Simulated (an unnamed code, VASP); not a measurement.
**One calculation of CsI, two programs**

```xyz
2
Lattice="0.0000 3.7476 3.7476 3.7476 0.0000 3.7476 3.7476 3.7476 0.0000" Properties=species:S:1:pos:R:3 pbc="T T T"
Cs    0.0000    0.0000    0.0000
I     3.7476    3.7476    3.7476
```

Change from the starting cell: hydrostatic strain -3.7%.

Alike in both runs: task single point; functional r2SCAN; k mesh 6 × 6 × 6; no spin polarisation.

|  | VASP | unnamed code |
| --- | --- | --- |
| version | VASP 6.6.1 | unnamed code |
| potentials or method | VASP PAW PBE potentials, release 64 (Cs_sv, I) | plane waves, PAW |
| plane-wave cutoff (eV) | 550 | 500 |
| occupations | gaussian, width 0.01 eV | fixed |
| valence electrons in the cell | 16 | 26 |

```csv
,VASP,unnamed code,unnamed code less VASP
gap on the k mesh at the Fermi level (eV),4.68,4.69,+0.017
pressure (GPa),1.5,1.5,-0.04
```

VASP's potentials were made for PBE, not for r2SCAN. VASP's potentials hold 16 valence electrons a cell and the unnamed code's 26, so a difference there can come from the potentials and not from the codes.

Spin-orbit coupling is off throughout.

Run times:

|  | VASP | unnamed code |
| --- | --- | --- |
| wall time | not given | 4.2 s |
| run on | 1 core | 4 threads |
| processor | Intel Xeon 8259CL | Arm Neoverse N1 |
| launch command | `mpirun -np 1 vasp_std > vasp.out` | `dft run input.yaml --threads 4 --pin off --max-ram 3686MiB --backend cpu --events-out ev --progress --plain --runs-dir out` |

Each time is that of a single run on a host shared with other jobs, which can slow it. A run may also have computed things that aren't shown. The unnamed code was a development build. These times show the scale of the cost.
